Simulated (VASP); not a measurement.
# Zr in VASP: single point with PBE

Aim: the single point of Zr with PBE.

Program: VASP 6.6.1. These are calculated values, not measurements. Logs are shortened: lines on timing, memory, paths and dates and some standing lists are left out, and cuts for length are marked.

## Step 1: The cell of the first run

The cell holds a slab with vacuum, 4 atoms: a = 3.231 Å, b = 3.231 Å, c = 23.763 Å, α = 90.00°, β = 90.00°, γ = 120.00°.

## Step 2: Single point, PBE

The input, POSCAR:

```
Zr
1.0
    3.2310992950      0.0000000000      0.0000000000
   -1.6155496475      2.7982140717      0.0000000000
    0.0000000000      0.0000000000     23.7627000000
Zr
4
Direct
    0.8333333330      0.1666666670      0.3366620013
    0.1666666670      0.8333333330      0.4455540007
    0.8333333330      0.1666666670      0.5544459993
    0.1666666670      0.8333333330      0.6633379987
```

The input, INCAR.step1:

```
SYSTEM = Zr
ALGO = Normal
DIPOL = 0.5 0.5 0.500
EDIFF = 1E-6
ENCUT = 520
GGA = PE
IDIPOL = 3
ISIF = 2
ISMEAR = -1
LASPH = .True.
LCHARG = .True.
LDIPOL = .True.
LMAXMIX = 4
LREAL = .False.
LWAVE = .False.
NBANDS = 32
NELM = 100
PREC = Accurate
SIGMA = 0.08
```

The input, KPOINTS.step1:

```
k-points
0
Gamma
  15 15 1
  0 0 0
```

The input, INCAR.step2:

```
SYSTEM = Zr
ALGO = Normal
DIPOL = 0.5 0.5 0.500
EDIFF = 1E-6
ENCUT = 520
GGA = PE
ICHARG = 11
IDIPOL = 3
ISIF = 2
ISMEAR = -5
LASPH = .True.
LCHARG = .False.
LDIPOL = .True.
LMAXMIX = 4
LORBIT = 11
LREAL = .False.
LWAVE = .False.
NEDOS = 1001
NELM = 100
PREC = Accurate
SIGMA = 0.08
```

The input, KPOINTS.step2:

```
k-points
0
Gamma
  23 23 1
  0 0 0
```

Potentials or basis: VASP PAW PBE potentials, release 64 (Zr_sv).

Command:

```sh
$ cat potpaw_PBE.64/Zr_sv/POTCAR > POTCAR
$ cp INCAR.step1 INCAR
$ cp KPOINTS.step1 KPOINTS
$ mpirun -np 1 vasp_std > vasp.out
$ cp INCAR.step2 INCAR
$ cp KPOINTS.step2 KPOINTS
$ mpirun -np 1 vasp_std > vasp.out
```

OUTCAR:

```text
SYSTEM = Zr
   EDIFF = 1E-6
   ENCUT = 520
   GGA = PE
   ICHARG = 11
   ISIF = 2
   ISMEAR = -5
   LASPH = .True.
   LORBIT = 11
   LREAL = .False.
   NELM = 100
   PREC = Accurate

 ion  position               nearest neighbor table
   1  0.833  0.167  0.337-   2 3.19   2 3.19   2 3.19
   2  0.167  0.833  0.446-   3 3.19   3 3.19   3 3.19   1 3.19   1 3.19   1 3.19
   3  0.833  0.167  0.554-   2 3.19   2 3.19   2 3.19   4 3.19   4 3.19   4 3.19
   4  0.167  0.833  0.663-   3 3.19   3 3.19   3 3.19

  LATTYP: Found a hexagonal cell.
 ALAT       =     3.2310992950
 C/A-ratio  =     7.3543700860

  Lattice vectors:

 A1 = (   3.2310992950,   0.0000000000,   0.0000000000)
 A2 = (  -1.6155496475,   2.7982140717,   0.0000000000)
 A3 = (   0.0000000000,   0.0000000000,  23.7627000000)

Analysis of symmetry for initial positions (statically):
=====================================================================
 Subroutine PRICEL returns:
 Original cell was already a primitive cell.

 Routine SETGRP: Setting up the symmetry group for a
 hexagonal supercell.

 Subroutine GETGRP returns: Found 12 space group operations
 (whereof  4 operations were pure point group operations)
 out of a pool of 24 trial point group operations.

The static configuration has the point symmetry C_2h.
 The point group associated with its full space group is D_3d.

Analysis of symmetry for dynamics (positions and initial velocities):
=====================================================================
 Subroutine PRICEL returns:
 Original cell was already a primitive cell.

 Routine SETGRP: Setting up the symmetry group for a
 hexagonal supercell.

 Subroutine GETGRP returns: Found 12 space group operations
 (whereof  4 operations were pure point group operations)
 out of a pool of 24 trial point group operations.

The dynamic configuration has the point symmetry C_2h.
 The point group associated with its full space group is D_3d.

 Subroutine INISYM returns: Found 12 space group operations
 (whereof  4 operations are pure point group operations),
 and found     1 'primitive' translations

----------------------------------------------------------------------------------------

                                     Primitive cell

  volume of cell :     214.8459

  direct lattice vectors                    reciprocal lattice vectors
     3.231099295  0.000000000  0.000000000     0.309492191  0.178685400  0.000000000
    -1.615549647  2.798214072  0.000000000     0.000000000  0.357370800  0.000000000
     0.000000000  0.000000000 23.762700000     0.000000000  0.000000000  0.042082760

  length of vectors
     3.231099295  3.231099295 23.762700000     0.357370800  0.357370800  0.042082760

  position of ions in fractional coordinates (direct lattice)
     0.833333333  0.166666667  0.336662001
     0.166666667  0.833333333  0.445554001
     0.833333333  0.166666667  0.554445999
     0.166666667  0.833333333  0.663337999

  ion indices of the primitive-cell ions
   primitive index   ion index
                 1           1
                 2           2
                 3           3
                 4           4

----------------------------------------------------------------------------------------

 KPOINTS: k-points

Automatic generation of k-mesh.
 Grid dimensions read from file:
 generate k-points for:   23   23    1

 Generating k-lattice:

  Cartesian coordinates                     Fractional coordinates (reciprocal lattice)
     0.013456182  0.007768930  0.000000000     0.043478261  0.000000000  0.000000000
     0.000000000  0.015537861  0.000000000     0.000000000  0.043478261  0.000000000
     0.000000000  0.000000000  0.042082760     0.000000000  0.000000000  1.000000000

  Length of vectors
     0.015537861  0.015537861  0.042082760

  Shift w.r.t. Gamma in fractional coordinates (k-lattice)
     0.000000000  0.000000000  0.000000000

 TETIRR: Found    276 inequivalent tetrahedra from     3174

 Subroutine IBZKPT returns following result:
 ===========================================

 Found     56 irreducible k-points:

 Following reciprocal coordinates:
            Coordinates               Weight
  0.000000  0.000000  0.000000      1.000000
  0.043478 -0.000000  0.000000      6.000000
  0.086957 -0.000000  0.000000      6.000000
  0.130435 -0.000000  0.000000      6.000000
  0.173913 -0.000000  0.000000      6.000000
  0.217391 -0.000000  0.000000      6.000000
[... 16 lines left out ...]
  0.478261  0.043478  0.000000      6.000000
  0.086957  0.086957  0.000000      6.000000
 [... further k-points ...]
   k-points           NKPTS =     56   k-points in BZ     NKDIM =     56   number of bands    NBANDS=     28
   number of dos      NEDOS =   1001   number of ions     NIONS =      4
   total plane-waves  NPLWV = 103680
   dimension x,y,z NGX =    24 NGY =   24 NGZ =  180
   dimension x,y,z NGXF=    48 NGYF=   48 NGZF=  360
   ions per type =               4
   NGX,Y,Z   is equivalent  to a cutoff of  12.35, 12.35, 12.59 a.u.
   NGXF,Y,Z  is equivalent  to a cutoff of  24.70, 24.70, 25.19 a.u.
 SYSTEM =  Zr
   PREC   = accura    normal or accurate (medium, high low for compatibility)
   ISTART =      0    job   : 0-new  1-cont  2-samecut
   ICHARG =     11    charge: 1-file 2-atom 10-const
   ISPIN  =      1    spin polarized calculation?
   LNONCOLLINEAR =      F non collinear calculations
   LSORBIT =      F    spin-orbit coupling
   LASPH  =      T    aspherical Exc in radial PAW
   ENCUT  =  520.0 eV  38.22 Ry    6.18 a.u.   6.01  6.01 44.18*2*pi/ulx,y,z
   NELM   =    100;   NELMIN=  2; NELMDL=  0     # of ELM steps
   EDIFF  = 0.1E-05   stopping-criterion for ELM
   LREAL  =      F    real-space projection
   EDIFFG = 0.1E-04   stopping-criterion for IOM
   NSW    =      0    number of steps for IOM
   IBRION =     -1    ionic relax: 0-MD 1-quasi-New 2-CG
   NFREE  =      0    steps in history (QN), initial steepest desc. (CG)
   ISIF   =      2    stress and relaxation
   ISYM   =      2    0-nonsym 1-usesym 2-fastsym
   POTIM  = 0.5000    time-step for ionic-motion
   TEBEG  =    0.0;   TEEND  =   0.0 temperature during run
   PSTRESS=    0.0 pullay stress
   NELECT =      48.0000    total number of electrons
   NUPDOWN=      -1.0000    fix difference up-down
   EMIN   =  10.00;   EMAX   =-10.00  energy-range for DOS
   EFERMI =   0.00;   METHOD = LEGACY
   ISMEAR =    -5;   SIGMA  =   0.08  broadening in eV -4-tet -1-fermi 0-gaus
   EFERMI_NEDOS =   21; number of points for ismear=-14 and -15
   IALGO  =     38    algorithm
   IMIX   =      4    mixing-type and parameters
     AMIX     =   0.40;   BMIX     =  1.00
     AMIX_MAG =   1.60;   BMIX_MAG =  1.00
  volume/ion in A,a.u.               =      53.71       362.46
  Fermi-wavevector in a.u.,A,eV,Ry     =   0.993374  1.877205 13.426126  0.986792
  Thomas-Fermi vector in A             =   2.125252
   LORBIT       =     11    0 simple, 1 ext, 2 COOP (PROOUT), +10 PAW based schemes
   GGA     = PE    functional components
   LHFCALC =     F    Hartree Fock is set to
   AEXX    =    0.0000 exact exchange contribution
   IVDW    =     0    specifies the selected vdW correction
   LEPSILON=     F    determine dielectric tensor
   LRPA    =     F    only Hartree local field effects (RPA)
 non-spin polarized calculation
 Fermi weights with tetrahedron method with Bloechl corrections
  energy-cutoff  :      520.00
  volume of cell :      214.85
 maximum number of plane-waves:      5850

 number of electron      48.0000000 magnetization

 dipolmoment           0.000000      0.000000      0.000000 electrons x Angstroem

 Free energy of the ion-electron system (eV)
  ---------------------------------------------------
  ext. energy  EPLUGINS =         0.00000000
  ---------------------------------------------------
  free energy    TOTEN  =       -32.15961252 eV

  energy without entropy =      -32.15961252  energy(sigma->0) =      -32.15961252

 E-fermi :   1.6484     XC(G=0):  -5.6776

 val. band max:        1.6612889649   @ k =   0.3478   0.3043   0.0000
 cond. band min:       1.6568001547   @ k =   0.3913   0.0870   0.0000
 fundamental gap:     -0.0044888102
 Fermi energy:         1.6484389739

 k-point     1 :       0.0000    0.0000    0.0000
  band No.  band energies     occupation
      1     -47.3839      2.00000
      2     -47.3833      2.00000
      3     -47.0388      2.00000
      4     -46.9650      2.00000
      5     -25.6581      2.00000
      6     -25.5690      2.00000
[... 20 lines left out ...]
     27       2.5482      0.00000
     28       2.5674      0.00000

 k-point     2 :       0.0435   -0.0000    0.0000
  band No.  band energies     occupation
      1     -47.3823      2.00000
      2     -47.3817      2.00000
      3     -47.0370      2.00000
      4     -46.9638      2.00000
      5     -25.6540      2.00000
      6     -25.5669      2.00000
[... 20 lines left out ...]
     27       2.5422      0.00000
     28       2.5878      0.00000

 k-point     3 :       0.0870   -0.0000    0.0000
  band No.  band energies     occupation
      1     -47.3777      2.00000
      2     -47.3771      2.00000
      3     -47.0317      2.00000
      4     -46.9603      2.00000
      5     -25.6420      2.00000
      6     -25.5609      2.00000
[... 616 lines left out ...]
      3     -46.9322      2.00000
      4     -46.9084      2.00000
      5     -25.7005      2.00000
      6     -25.6851      2.00000
[... 20 lines left out ...]
     27       2.8921      0.00000
     28       3.0866      0.00000

 k-point    24 :       0.0870    0.0870    0.0000
  band No.  band energies     occupation
      1     -47.3661      2.00000
      2     -47.3656      2.00000
      3     -47.0185      2.00000
      4     -46.9518      2.00000
      5     -25.6121      2.00000
      6     -25.5468      2.00000
[... 20 lines left out ...]
     27       2.4486      0.00000
     28       2.8482      0.00000

 [... further k-points ...]

------------------------ aborting loop because EDIFF is reached ----------------------------------------

 vacuum level on the upper side and lower side of the slab       (xc-potential included)        -0.133        -0.133

  FORCE on cell =-STRESS in cart. coord.  units (eV):
  Direction    XX          YY          ZZ          XY          YZ          ZX
  --------------------------------------------------------------------------------------
  -------------------------------------------------------------------------------------
  Total       -2.4097325     -2.4097325     -1.7872879      0.0000000      0.0000000     -0.0000000
  in kB      -17.9701782    -17.9701782    -13.3284014      0.0000000      0.0000000     -0.0000000
  external PRESSURE =     -16.4229192 kB  Pullay stress =       0.0000000 kB

 VOLUME and BASIS-vectors are now :
 -----------------------------------------------------------------------------
  energy-cutoff  :      520.00
  volume of cell :      214.85
      direct lattice vectors                 reciprocal lattice vectors
     3.231099295  0.000000000  0.000000000     0.309492191  0.178685400  0.000000000
    -1.615549647  2.798214072  0.000000000     0.000000000  0.357370800  0.000000000
     0.000000000  0.000000000 23.762700000     0.000000000  0.000000000  0.042082760

 POSITION                                       TOTAL-FORCE (eV/Angst)
 -----------------------------------------------------------------------------------
      2.42332      0.46637      8.00000         0.000000     -0.000000      0.495617
     -0.80777      2.33185     10.58757        -0.000000      0.000000     -0.604917
      2.42332      0.46637     13.17513        -0.000000      0.000000      0.604917
     -0.80777      2.33185     15.76270        -0.000000      0.000000     -0.495617
 -----------------------------------------------------------------------------------
    total drift:                               -0.000012      0.000007     -0.000000

  FREE ENERGIE OF THE ION-ELECTRON SYSTEM (eV)
  ---------------------------------------------------
  free  energy   TOTEN  =       -32.1596125249 eV

  energy  without entropy=      -32.1596125249  energy(sigma->0) =      -32.15961252

 vacuum level on the upper side and lower side of the slab         5.693         5.693

 total charge

# of ion       s       p       d       tot
------------------------------------------
    1        2.237   5.930   1.601   9.768
    2        2.231   5.960   1.624   9.815
    3        2.231   5.960   1.624   9.815
    4        2.237   5.930   1.601   9.768
--------------------------------------------------
tot          8.936  23.781   6.451  39.167
```

Run time: 12 min. Hardware: 1 thread of AMD EPYC 7R13 (Zen 3), shared host; peak memory 0.41 GiB.

What came out:

| Property | Result |
| --- | --- |
| Valence electrons inside the program's atomic spheres | Zr 9.77, 9.81 (each value once) |
